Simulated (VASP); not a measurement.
Here is a VASP 6.6.1 calculation.

The input INCAR:

```
  PREC = Accurate
  ENCUT = 520
  EDIFF = 1E-6
  ISMEAR = 1
  SIGMA = 0.1
  LREAL = F
  LASPH = T
  NELM = 100
  ALGO = Normal
  ISIF = 2
  LWAVE = F
  LCHARG = F
  LDIPOL = T
  IDIPOL = 3
  DIPOL = 0.5 0.5 0.360
  GGA = PE
  IBRION = 2
  NSW = 80
  EDIFFG = -0.02
```

KPOINTS

```
Automatic mesh
0
Gamma
  10 10 1
```

File POSCAR:

```
TaC
1.0
    3.1646185137      0.0000000000      0.0000000000
    0.0000000000      3.1646185137      0.0000000000
    0.0000000000      0.0000000000     25.8578461265
Ta C
4 4
Selective dynamics
Direct
    0.0000000000      0.0000000000      0.2320378879  F F F
    0.5000000000      0.5000000000      0.3164455232  T T T
    0.0000000000      0.0000000000      0.4028829533  T T T
    0.5000000000      0.5000000000      0.4909162286  T T T
    0.5000000000      0.5000000000      0.2320378879  F F F
    0.0000000000      0.0000000000      0.3145144978  T T T
    0.5000000000      0.5000000000      0.4034780054  T T T
    0.0000000000      0.0000000000      0.4861306941  T T T
```

Potentials or basis: VASP PAW PBE potentials, release 64 (Ta_pv, C).

The run is started by

```sh
$ cat potpaw_PBE.64/Ta_pv/POTCAR potpaw_PBE.64/C/POTCAR > POTCAR
$ mpirun -np 1 vasp_std > vasp.out
```

**Question.** Predict the energy gained by relaxing.

**Answer.** 68.5 meV/atom.

**Question.** Predict the band gap on the k mesh.

**Answer.** Zero (bands 30 and 31 overlap by 1.90 eV).

The path:
| step | energy change (eV) | largest force on free atoms (eV/Å) | pressure (GPa) |
| --- | --- | --- | --- |
| 1 | 0.0000 | 3.0505 | -2.59 |
| 2 | -0.4730 | 0.8365 | -1.95 |
| 3 | -0.4794 | 0.9171 | -1.80 |
| 4 | -0.5396 | 0.3193 | -1.88 |
| 5 | -0.5396 | 0.3161 | -1.88 |
| 6 | -0.5435 | 0.1036 | -1.87 |
| 7 | -0.5436 | 0.1434 | -1.87 |
| 8 | -0.5447 | 0.0934 | -1.77 |
| 9 | -0.5447 | 0.1219 | -1.75 |
| 10 | -0.5456 | 0.1100 | -1.70 |
| 11 | -0.5466 | 0.0959 | -1.57 |
| 12 | -0.5473 | 0.0458 | -1.51 |
| 13 | -0.5475 | 0.0382 | -1.46 |
| 14 | -0.5475 | 0.0430 | -1.45 |
| 15 | -0.5476 | 0.0116 | -1.43 |

Caveat: spin-orbit coupling is left out, which moves the levels of the heavy elements.

Cost: the PBE relaxation behind this (8 atoms in its input) needed 18 min (wall time) on one MPI rank of Intel Xeon 6975P-C (Granite Rapids). The host was shared with other jobs.
